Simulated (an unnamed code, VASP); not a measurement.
**Two plane-wave programs on BN**

```
CELL_PARAMETERS angstrom
0.00000 1.78947 1.78947
1.78947 0.00000 1.78947
1.78947 1.78947 0.00000
ATOMIC_POSITIONS crystal
B 0.00000 0.00000 0.00000
N 0.25000 0.25000 0.25000
```

Alike in both runs: functional LDA; k mesh 10 × 10 × 10; occupations gaussian, width 0.1 eV; no spin polarisation.

The unnamed code relaxed the structure, and its values are those at the end. VASP's run is a single point on that final structure, the one shown.

|  | VASP | unnamed code |
| --- | --- | --- |
| version | VASP 6.6.1 | unnamed code |
| potentials or method | VASP PAW LDA potentials, release 64 (B, N), cutoff 520 eV | scalar-relativistic, plane waves, PAW |
| valence electrons in the cell | 8 | 8 |

VASP gave:

* gap on the k mesh at the Fermi level (eV): 4.38
* least direct gap on the mesh (eV): 8.82
* pressure (GPa): 1.5

What did the unnamed code give for the same quantities?

gap on the k mesh at the Fermi level (eV): 4.39; least direct gap on the mesh (eV): 8.83; pressure (GPa): 0.3.

LDA's correlation is that of Perdew and Zunger in VASP and of Perdew and Wang (1992) in the unnamed code.

Cost of the runs:

- unnamed code: 1.7 s of wall time on 2 threads of an Intel Xeon 6975P-C (Granite Rapids), started by `dft run input.yaml --threads 2 --pin off --max-ram 6144MiB --backend cpu --events-out ev --progress --plain --runs-dir out`.

Each time is that of a single run on a host shared with other jobs, which can slow it. The unnamed code's time covers its whole relaxation, of 4 steps. The unnamed code was a development build. These times show the scale of the cost.
